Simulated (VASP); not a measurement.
Write the native input for VASP 6.6.1 that does the following.

| Property | Result |
| --- | --- |
| Task | single point |
| Functional | PBEsol |
| Potentials or basis | VASP PAW PBE potentials, release 64 (Mg, O, In_d) |
| Cutoff | 520 eV |
| k mesh | 2 × 2 × 1 |
| Occupations | fermi-dirac, width 0.05 eV |
| Spin | collinear spin |
| Starting moments | [0.0, 0.0, 0.0, 0.0, 0.0, 0.0, 0.0, 0.0, 0.0, 0.0, 0.0, 0.0, 0.0, 0.0, 0.0, 0.0, 0.0, 0.0, 0.0, 0.0, 0.0, 0.0, 0.0, 0.0, 1.0] μB |
| Dipole correction | no |
| Further INCAR settings | LREAL = Auto; ALGO = Normal; EDIFF = 1e-07; NBANDS = 76 |

The structure of Mg12InO12 lies in POSCAR:

```
Mg12InO12
1.0
    5.9637390000      0.0000000000      0.0000000000
    2.9818690000      5.1647490000      0.0000000000
    0.0000000000      0.0000000000     18.0867150000
Mg O In
12 12 1
Direct
    0.0000000000      0.0000000000      0.0552892000
    0.0000000000      0.5000000000      0.0552892000
    0.5000000000      0.0000000000      0.0552892000
    0.5000000000      0.5000000000      0.0552892000
    0.6666223578      0.6666909612      0.1945742489
    0.6644427260      0.1677874142      0.1967180340
    0.1676971355      0.6645696264      0.1967099581
    0.1676986288      0.1677473685      0.1967246615
    0.3331021063      0.3334578252      0.3454210943
    0.3465129216      0.8267357280      0.3282821180
    0.8266090638      0.3465582121      0.3282303679
    0.8266718333      0.8268356424      0.3282283014
    0.3333333000      0.8333333000      0.1225951000
    0.3333333000      0.3333333000      0.1225951000
    0.8333333000      0.8333333000      0.1225951000
    0.8333333000      0.3333333000      0.1225951000
    0.0002873037      0.4998669174      0.2562569123
   -0.0000760300      0.0000382504      0.2554309575
    0.4997987946      0.4999261866      0.2562443439
    0.4998097006      0.0002854819      0.2562380874
    0.6788585717      0.1605800282      0.3884652542
    0.6667234944      0.6666485167      0.3859895891
    0.1603822796      0.1604972546      0.3885215727
    0.1603835369      0.6791514235      0.3885318306
    0.9996866165      0.0001875378      0.4517172419
```

These files were run (other wordings do the same):

INCAR

```
ALGO     = Normal         # electronic algorithm
EDIFF    = 1E-7           # SCF threshold, eV
ENCUT    = 520            # plane-wave cutoff, eV
GGA      = PS             # functional
ISIF     = 2              # what is computed and relaxed
ISMEAR   = -1             # smearing method
ISPIN    = 2              # spin polarisation
LASPH    = True           # aspherical terms in the spheres
LCHARG   = False          # write CHGCAR
LORBIT   = 11             # projections on sites
LREAL    = Auto         
LWAVE    = False          # write WAVECAR
MAGMOM   = 0 0 0 0 0 0 0 0 0 0 0 0 0 0 0 0 0 0 0 0 0 0 0 0 1 # initial moments
NBANDS   = 76             # bands
NELM     = 150            # most SCF steps
PREC     = Accurate       # precision mode
SIGMA    = 0.05           # smearing width, eV
```

KPOINTS

```
k-points
0
Gamma
  2 2 1
```

Potentials or basis: VASP PAW PBE potentials, release 64 (Mg, O, In_d).

The run is started by

```console
$ cat potpaw_PBE.64/Mg/POTCAR potpaw_PBE.64/O/POTCAR potpaw_PBE.64/In_d/POTCAR > POTCAR
$ mpirun -np 1 vasp_std > vasp.out
```

It gave:

| Property | Result |
| --- | --- |
| Largest force | 0.966 eV/Å |
| Net moment | 0.47 μB per cell |
| Site moments | Mg +0.00, -0.00 (each value once); O +0.00, -0.00, +0.03, +0.30 (each value once); In -0.01 μB |
| Valence electrons inside the program's atomic spheres | Mg 0.37, 0.42, 0.40, 0.44 (each value once); O 5.04, 5.05, 5.08, 5.07, 4.97 (each value once); In 11.47 |

Caveat: the k points lie up to 0.61 Å⁻¹ apart; there is no dipole correction, which matters where the two faces differ; the PAW data sets were made with another functional, which shifts forces and pressure a little.

Wall time 23 min on 1 thread of Intel(R) Xeon(R) Processor (Emerald Rapids), on a shared host, peak memory 1 GiB.
